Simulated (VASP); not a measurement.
Ba: single point with r2SCAN

Ba:

```
Ba
1.0
     2.14047   -3.70840    0.00000
     2.14047    3.70840    0.00000
     0.00000    0.00000    3.89269
Ba
1
Direct
  0.00000 0.00000 0.00000
```

This isn't the form of Ba at room conditions, which is bcc.

- Program: VASP 6.6.1
- Task: single point
- Functional: r2SCAN
- Potentials or basis: VASP PAW PBE potentials, release 64 (Ba_sv)
- Cutoff: 520 eV
- k mesh: 12 × 12 × 12
- Occupations: gaussian, width 0.1 eV
- Spin: no spin polarisation
- Dipole correction: no
- Further INCAR settings: ALGO = Normal; EDIFF = 1e-06; NBANDS = 11

| Property | Result |
| --- | --- |
| Pressure | 0.1 GPa |
| Band gap on the k mesh | zero (bands 5 and 6 overlap by 0.57 eV) |

Levels at points of the mesh, in eV from the Fermi level:
```csv
k point,band 3,band 4,band 5,band 6,band 7,band 8
"(0.00, 0.00, 0.00)",-14.72,-14.60,-2.86,0.27,1.85,1.85
"(0.50, 0.00, 0.00)",-14.84,-14.54,-0.97,0.62,0.93,3.10
"(0.50, 0.50, 0.00)",-14.84,-14.54,-0.97,0.62,0.93,3.10
"(0.00, 0.00, 0.50)",-14.64,-14.64,-0.65,0.57,2.50,2.50
"(0.50, 0.00, 0.50)",-15.12,-14.75,-1.02,0.35,1.96,3.50
"(0.50, 0.50, 0.50)",-15.12,-14.75,-1.02,0.35,1.96,3.50
```

It took 3.6 min on 1 thread of Intel(R) Xeon(R) 6975P-C (Granite Rapids) (shared host), peak memory 0.34 GiB.

Caveat: the PAW data sets were made with another functional, which shifts forces and pressure a little; spin-orbit coupling is left out, which moves the levels of the heavy elements.
